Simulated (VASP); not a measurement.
# H in VASP: a series of runs

The runs below take H through single point, relaxation of the atoms, with LDA.

Everything below comes from runs of VASP 6.6.1. Logs are shortened: lines on timing, memory, paths and dates and some standing lists are left out, and cuts for length are marked.

## Step 1: The cell of the first run

The structure is monoclinic, space group C2/m (No. 12). Conventional cell: a = 3.863 Å, b = 3.987 Å, c = 2.773 Å, α = 90.00°, β = 133.74°, γ = 90.00°. H (site symmetry m) has 1 H at 0.77 Å within 1.1 Å.

## Step 2: Single point, LDA (equal xy, yz and zx engineering shears of +0.5 %)

File INCAR:

```
SYSTEM = H
PREC     = Accurate       ! precision mode
ENCUT    = 500            ! plane-wave cutoff, eV
EDIFF    = 1E-6           ! SCF threshold, eV
ISMEAR   = 0              ! smearing method
SIGMA    = 0.01           ! smearing width, eV
LREAL    = .False.        ! projectors in reciprocal space
LASPH    = .True.         ! aspherical terms in the spheres
NELM     = 120            ! most SCF steps
ALGO     = Normal         ! electronic algorithm
ISIF     = 2              ! what is computed and relaxed
LWAVE    = .False.        ! write WAVECAR
LCHARG   = .False.        ! write CHGCAR
GGA      = CA             ! functional
NBANDS   = 8              ! bands
GGA_COMPAT= .False.
```

File KPOINTS:

```
regular mesh
0
Gamma
  10 10 10
  0 0 0
```

File POSCAR:

```
H
1.0
   -1.4047684321      1.4144261793      1.9315494513
    1.4144261793     -1.4047684321      1.9315494513
    1.4118340827      1.4118340827     -1.9244838006
H
2
Direct
    0.9002049842      0.9002049842      0.0000000000
    0.0997950158      0.0997950158      0.0000000000
```

Potentials or basis: VASP PAW LDA potentials, release 64 (H).

Started as:

```console
> cat potpaw_LDA.64/H/POTCAR > POTCAR
> mpirun -np 1 vasp_std > vasp.out
```

OUTCAR:

```text
SYSTEM = H
   PREC = Accurate
   ENCUT = 500
   EDIFF = 1E-6
   ISMEAR = 0
   LREAL = .False.
   LASPH = .True.
   NELM = 120
   ISIF = 2
   GGA = CA

 ion  position               nearest neighbor table
   1  0.900  0.900  0.000-   2 0.77
   2  0.100  0.100  0.000-   1 0.77

  LATTYP: Found a base centered monoclinic cell.
 ALAT       =     3.8631230469
 B/A-ratio  =     1.0320518415
 C/A-ratio  =     0.7178438124
 COS(beta)  =    -0.6914281945

  Lattice vectors:

 A1 = (  -1.4047684321,   1.4144261793,   1.9315494513)
 A2 = (   1.4144261793,  -1.4047684321,   1.9315494513)
 A3 = (   1.4118340827,   1.4118340827,  -1.9244838006)

Analysis of symmetry for initial positions (statically):
=====================================================================
 Subroutine PRICEL returns:
 Original cell was already a primitive cell.

 Routine SETGRP: Setting up the symmetry group for a
 base centered monoclinic supercell.

 Subroutine GETGRP returns: Found  4 space group operations
 (whereof  4 operations were pure point group operations)
 out of a pool of  4 trial point group operations.

The static configuration has the point symmetry C_2h.

Analysis of symmetry for dynamics (positions and initial velocities):
=====================================================================
 Subroutine PRICEL returns:
 Original cell was already a primitive cell.

 Routine SETGRP: Setting up the symmetry group for a
 base centered monoclinic supercell.

 Subroutine GETGRP returns: Found  4 space group operations
 (whereof  4 operations were pure point group operations)
 out of a pool of  4 trial point group operations.

The dynamic configuration has the point symmetry C_2h.

 Subroutine INISYM returns: Found  4 space group operations
 (whereof  4 operations are pure point group operations),
 and found     1 'primitive' translations

----------------------------------------------------------------------------------------

                                     Primitive cell

  volume of cell :      15.4284

  direct lattice vectors                    reciprocal lattice vectors
    -1.404768432  1.414426179  1.931549451    -0.001527909  0.353183325  0.257980400
     1.414426179 -1.404768432  1.931549451     0.353183325 -0.001527909  0.257980400
     1.411834083  1.411834083 -1.924483801     0.352946502  0.352946502 -0.001764732

  length of vectors
     2.775762787  2.775762787  2.773118976     0.437372476  0.437372476  0.499144849

  position of ions in fractional coordinates (direct lattice)
     0.900204984  0.900204984  1.000000000
     0.099795016  0.099795016  1.000000000

  ion indices of the primitive-cell ions
   primitive index   ion index
                 1           1
                 2           2

----------------------------------------------------------------------------------------

 KPOINTS: regular mesh

Automatic generation of k-mesh.
 Grid dimensions read from file:
 generate k-points for:   10   10   10

 Generating k-lattice:

  Cartesian coordinates                     Fractional coordinates (reciprocal lattice)
    -0.000152791  0.035318332  0.025798040     0.100000000  0.000000000 -0.000000000
     0.035318332 -0.000152791  0.025798040     0.000000000  0.100000000 -0.000000000
     0.035294650  0.035294650 -0.000176473     0.000000000  0.000000000  0.100000000

  Length of vectors
     0.043737248  0.043737248  0.049914485

  Shift w.r.t. Gamma in fractional coordinates (k-lattice)
     0.000000000  0.000000000  0.000000000

 Subroutine IBZKPT returns following result:
 ===========================================

 Found    282 irreducible k-points:

 Following reciprocal coordinates:
            Coordinates               Weight
  0.000000  0.000000  0.000000      1.000000
  0.100000  0.000000  0.000000      4.000000
  0.200000  0.000000  0.000000      4.000000
  0.300000  0.000000  0.000000      4.000000
  0.400000  0.000000  0.000000      4.000000
  0.500000 -0.000000  0.000000      2.000000
[... 16 lines left out ...]
  0.300000  0.300000  0.000000      2.000000
  0.400000  0.300000  0.000000      4.000000
 [... further k-points ...]
   k-points           NKPTS =    282   k-points in BZ     NKDIM =    282   number of bands    NBANDS=      8
   number of dos      NEDOS =    301   number of ions     NIONS =      2
   total plane-waves  NPLWV =   8000
   dimension x,y,z NGX =    20 NGY =   20 NGZ =   20
   dimension x,y,z NGXF=    40 NGYF=   40 NGZF=   40
   ions per type =               2
   NGX,Y,Z   is equivalent  to a cutoff of  11.98, 11.98, 11.99 a.u.
   NGXF,Y,Z  is equivalent  to a cutoff of  23.96, 23.96, 23.98 a.u.
 SYSTEM =  H
   PREC   = accura    normal or accurate (medium, high low for compatibility)
   ISTART =      0    job   : 0-new  1-cont  2-samecut
   ICHARG =      2    charge: 1-file 2-atom 10-const
   ISPIN  =      1    spin polarized calculation?
   LNONCOLLINEAR =      F non collinear calculations
   LSORBIT =      F    spin-orbit coupling
   LASPH  =      T    aspherical Exc in radial PAW
   ENCUT  =  500.0 eV  36.75 Ry    6.06 a.u.   5.06  5.06  5.06*2*pi/ulx,y,z
   NELM   =    120;   NELMIN=  2; NELMDL= -5     # of ELM steps
   EDIFF  = 0.1E-05   stopping-criterion for ELM
   LREAL  =      F    real-space projection
[... 7 lines left out ...]
   TEBEG  =    0.0;   TEEND  =   0.0 temperature during run
   PSTRESS=    0.0 pullay stress
   NELECT =       2.0000    total number of electrons
   NUPDOWN=      -1.0000    fix difference up-down
   EMIN   =  10.00;   EMAX   =-10.00  energy-range for DOS
   EFERMI =   0.00;   METHOD = LEGACY
   ISMEAR =     0;   SIGMA  =   0.01  broadening in eV -4-tet -1-fermi 0-gaus
   EFERMI_NEDOS =   21; number of points for ismear=-14 and -15
   IALGO  =     38    algorithm
   IMIX   =      4    mixing-type and parameters
     AMIX     =   0.40;   BMIX     =  1.00
     AMIX_MAG =   1.60;   BMIX_MAG =  1.00
  volume/ion in A,a.u.               =       7.71        52.06
  Fermi-wavevector in a.u.,A,eV,Ry     =   0.828535  1.565704  9.339993  0.686470
  Thomas-Fermi vector in A             =   1.940927
   LORBIT       =      0    0 simple, 1 ext, 2 COOP (PROOUT), +10 PAW based schemes
   GGA     = CA    functional components
   LHFCALC =     F    Hartree Fock is set to
   AEXX    =    0.0000 exact exchange contribution
   IVDW    =     0    specifies the selected vdW correction
   LEPSILON=     F    determine dielectric tensor
   LRPA    =     F    only Hartree local field effects (RPA)
 non-spin polarized calculation
 Gauss-broadening in eV      SIGMA  =   0.01
  energy-cutoff  :      500.00
  volume of cell :       15.43
 maximum number of plane-waves:       402
   NGX = 11   NGY = 11   NGZ = 11

 number of electron       2.0000001 magnetization

 Free energy of the ion-electron system (eV)
  ---------------------------------------------------
  ext. energy  EPLUGINS =         0.00000000
  ---------------------------------------------------
  free energy    TOTEN  =        -6.80962264 eV

  energy without entropy =       -6.80962264  energy(sigma->0) =       -6.80962264

 E-fermi :  -6.2983     XC(G=0):  -7.2685

 val. band max:       -6.4537711698   @ k =   0.5000   0.5000   0.5000
 cond. band min:       0.6978698739   @ k =   0.5000  -0.0000   0.0000
 fundamental gap:      7.1516410436
 Fermi energy:        -6.2983466709

 k-point     1 :       0.0000    0.0000    0.0000
  band No.  band energies     occupation
      1     -11.2514      2.00000
      2      10.0471      0.00000
      3      12.5782      0.00000
      4      20.8722      0.00000
      5      20.8828      0.00000
      6      22.4075      0.00000
      7      22.4492      0.00000
      8      24.1499      0.00000

 k-point     2 :       0.1000    0.0000    0.0000
  band No.  band energies     occupation
      1     -11.0356      2.00000
      2       8.7957      0.00000
      3      13.0502      0.00000
      4      18.6845      0.00000
      5      19.8096      0.00000
      6      22.8035      0.00000
      7      23.8486      0.00000
      8      24.3830      0.00000

 k-point     3 :       0.2000    0.0000    0.0000
  band No.  band energies     occupation
      1     -10.4132      2.00000
      2       6.3557      0.00000
      3      13.4151      0.00000
      4      16.2497      0.00000
      5      18.6770      0.00000
      6      23.6936      0.00000
      7      24.2725      0.00000
      8      25.4000      0.00000

 k-point     4 :       0.3000    0.0000    0.0000
  band No.  band energies     occupation
      1      -9.4793      2.00000
      2       3.7259      0.00000
      3      13.3734      0.00000
      4      14.8061      0.00000
      5      17.9838      0.00000
      6      22.5443      0.00000
      7      22.6493      0.00000
      8      23.9221      0.00000

 k-point     5 :       0.4000    0.0000    0.0000
  band No.  band energies     occupation
      1      -8.4908      2.00000
      2       1.5812      0.00000
      3      13.0827      0.00000
      4      14.2566      0.00000
      5      17.6885      0.00000
      6      21.2486      0.00000
      7      21.6532      0.00000
      8      22.5775      0.00000

 k-point     6 :       0.5000   -0.0000    0.0000
  band No.  band energies     occupation
      1      -8.0133      2.00000
      2       0.6979      0.00000
      3      12.9225      0.00000
      4      14.1521      0.00000
      5      17.6310      0.00000
      6      20.7573      0.00000
      7      21.3351      0.00000
      8      22.0804      0.00000

 k-point     7 :       0.1000    0.1000    0.0000
  band No.  band energies     occupation
      1     -10.6752      2.00000
      2       7.1606      0.00000
      3      14.2945      0.00000
      4      15.7466      0.00000
      5      19.3793      0.00000
      6      23.4817      0.00000
      7      24.1751      0.00000
      8      24.6196      0.00000
[... 133 lines left out ...]
 k-point    20 :      -0.4000    0.2000   -0.0000
  band No.  band energies     occupation
      1      -8.6020      2.00000
      2       3.7904      0.00000
      3       9.1920      0.00000
      4      12.9960      0.00000
      5      15.4226      0.00000
      6      21.4631      0.00000
      7      24.1599      0.00000
      8      26.9855      0.00000

 k-point    21 :      -0.3000    0.2000   -0.0000
  band No.  band energies     occupation
      1      -9.4984      2.00000
      2       5.9201      0.00000
      3       9.7663      0.00000
      4      14.2783      0.00000
      5      16.5660      0.00000
      6      18.6788      0.00000
      7      25.1088      0.00000
      8      28.1700      0.00000

 k-point    22 :      -0.2000    0.2000    0.0000
  band No.  band energies     occupation
      1     -10.1755      2.00000
      2       7.5729      0.00000
      3      10.2280      0.00000
      4      16.4881      0.00000
      5      17.3266      0.00000
      6      18.7206      0.00000
      7      25.1613      0.00000
      8      26.8081      0.00000

 k-point    23 :       0.3000    0.3000    0.0000
  band No.  band energies     occupation
      1      -7.5360      2.00000
      2       2.3784      0.00000
      3       6.6911      0.00000
      4      13.0516      0.00000
      5      14.9756      0.00000
      6      24.2697      0.00000
      7      25.8566      0.00000
      8      29.1357      0.00000

 k-point    24 :       0.4000    0.3000    0.0000
  band No.  band energies     occupation
      1      -7.2432      2.00000
      2       2.7744      0.00000
      3       5.9162      0.00000
      4      12.1782      0.00000
      5      13.8498      0.00000
      6      24.3354      0.00000
      7      25.9046      0.00000
      8      28.0696      0.00000

 [... further k-points ...]

------------------------ aborting loop because EDIFF is reached ----------------------------------------

  FORCE on cell =-STRESS in cart. coord.  units (eV):
  Direction    XX          YY          ZZ          XY          YZ          ZX
  --------------------------------------------------------------------------------------
  -------------------------------------------------------------------------------------
  Total       -0.0385915     -0.0385915     -0.0285333     -0.0013276     -0.0029884     -0.0029884
  in kB       -4.0075600     -4.0075600     -2.9630648     -0.1378632     -0.3103365     -0.3103363
  external PRESSURE =      -3.6593949 kB  Pullay stress =       0.0000000 kB

 VOLUME and BASIS-vectors are now :
 -----------------------------------------------------------------------------
  energy-cutoff  :      500.00
  volume of cell :       15.43
      direct lattice vectors                 reciprocal lattice vectors
    -1.404768432  1.414426179  1.931549451    -0.001527909  0.353183325  0.257980400
     1.414426179 -1.404768432  1.931549451     0.353183325 -0.001527909  0.257980400
     1.411834083  1.411834083 -1.924483801     0.352946502  0.352946502 -0.001764732

 POSITION                                       TOTAL-FORCE (eV/Angst)
 -----------------------------------------------------------------------------------
      0.00869      0.00869      3.47758         0.000325      0.000325     -0.019964
      0.00096      0.00096      0.38552        -0.000325     -0.000325      0.019964
 -----------------------------------------------------------------------------------
    total drift:                               -0.000000      0.000000     -0.000000

  FREE ENERGIE OF THE ION-ELECTRON SYSTEM (eV)
  ---------------------------------------------------
  free  energy   TOTEN  =        -6.8096226364 eV

  energy  without entropy=       -6.8096226364  energy(sigma->0) =       -6.80962264
```

Wall time 24 s (1 thread of Intel Xeon 8481C, shared host); peak memory 0.13 GiB.

Results:

```
Free energy            : -6.8096 eV
Pressure               : -0.4 GPa
Largest force          : 0.020 eV/Å
Band gap on the k mesh : 7.15 eV (least direct gap 7.72 eV)
```

Forces on the atoms (eV/Å):
```
H    0.000  0.000 -0.020
H    0.000  0.000  0.020
```

Levels at points of the mesh, in eV from the valence-band top:
| k point | band 1 | band 2 | band 3 | band 4 |
| --- | --- | --- | --- | --- |
| (0.00, 0.00, 0.00) | -4.80 | 16.50 | 19.03 | 27.33 |
| (0.50, 0.00, 0.00) | -1.56 | 7.15 | 19.38 | 20.61 |
| (0.50, 0.50, 0.00) | -0.75 | 10.08 | 14.07 | 17.03 |
| (0.00, 0.00, 0.50) | -0.80 | 10.01 | 14.16 | 17.07 |
| (0.50, 0.00, 0.50) | -1.52 | 7.20 | 19.32 | 20.49 |
| (0.50, 0.50, 0.50) | 0.00 | 7.72 | 15.58 | 18.27 |

Caveat: the cell differs from its parent crystal (equal xy, yz and zx engineering shears of +0.5 %).

## Step 3: Relaxation of the atoms, LDA (z stretched by -0.5 %, x and y held)

File INCAR:

```
  PREC = Accurate
  ENCUT = 450
  EDIFF = 1E-7
  ISMEAR = 0
  SIGMA = 0.01
  LREAL = F
  LASPH = T
  NELM = 120
  ALGO = Normal
  ISIF = 2
  LWAVE = F
  LCHARG = F
  IBRION = 2
  NSW = 50
  EDIFFG = -0.002
  GGA_COMPAT = F
  NELMIN = 4
```

File KPOINTS:

```
Automatic mesh
0
Gamma
  10 10 10
```

File POSCAR:

```
H
1.0
   -1.4131301310      1.4131301310      1.9218917040
    1.4131301310     -1.4131301310      1.9218917040
    1.4131301310      1.4131301310     -1.9218917040
H
2
Direct
    0.9002049842      0.9002049842      0.0000000000
    0.0997950158      0.0997950158      0.0000000000
```

Potentials or basis: VASP PAW LDA potentials, release 64 (H).

Started as:

```console
> cat potpaw_LDA.64/H/POTCAR > POTCAR
> mpirun -np 1 vasp_std > vasp.out
```

Run time: 6.7 s. Hardware: 1 thread of Intel Xeon (Emerald Rapids), shared host; peak memory 0.11 GiB.

It converged, with:

| Item | Value |
| --- | --- |
| Free energy | -6.8062 eV |
| Energy gained by relaxing | 0.2 meV/atom |
| Ionic steps | 3 |
| Pressure after relaxing | -0.7 GPa |
| Band gap on the k mesh | 7.12 eV (least direct gap 7.72 eV) |

Stress tensor (GPa, compression positive):
```
-0.70  0.00  0.00
 0.00 -0.70  0.00
 0.00  0.00 -0.82
```

Step by step:
```csv
step,energy change (eV),largest force (eV/Å),pressure (GPa)
1,0.0000,0.1507,-0.34
2,0.0010,0.2846,-1.50
3,-0.0004,0.0000,-0.74
```

Final structure:
```
H
1.0
    -1.41313    1.41313    1.92189
     1.41313   -1.41313    1.92189
     1.41313    1.41313   -1.92189
H
2
Cartesian
  0.0000 0.0000 3.4578
  0.0000 0.0000 0.3860
```

Levels at points of the mesh, in eV from the valence-band top:
```tsv
k point	band 1	band 2	band 3	band 4	band 5
(0.00, 0.00, 0.00)	-4.86	16.53	19.02	27.37	27.37
(0.50, 0.00, 0.00)	-1.57	7.12	19.35	20.59	24.01
(0.50, 0.50, 0.00)	-0.82	9.98	14.10	17.05	19.76
(0.50, 0.50, 0.50)	0.00	7.72	15.54	18.22	18.22
```

Caveat: the cell differs from its parent crystal (z stretched by -0.5 %, x and y held).
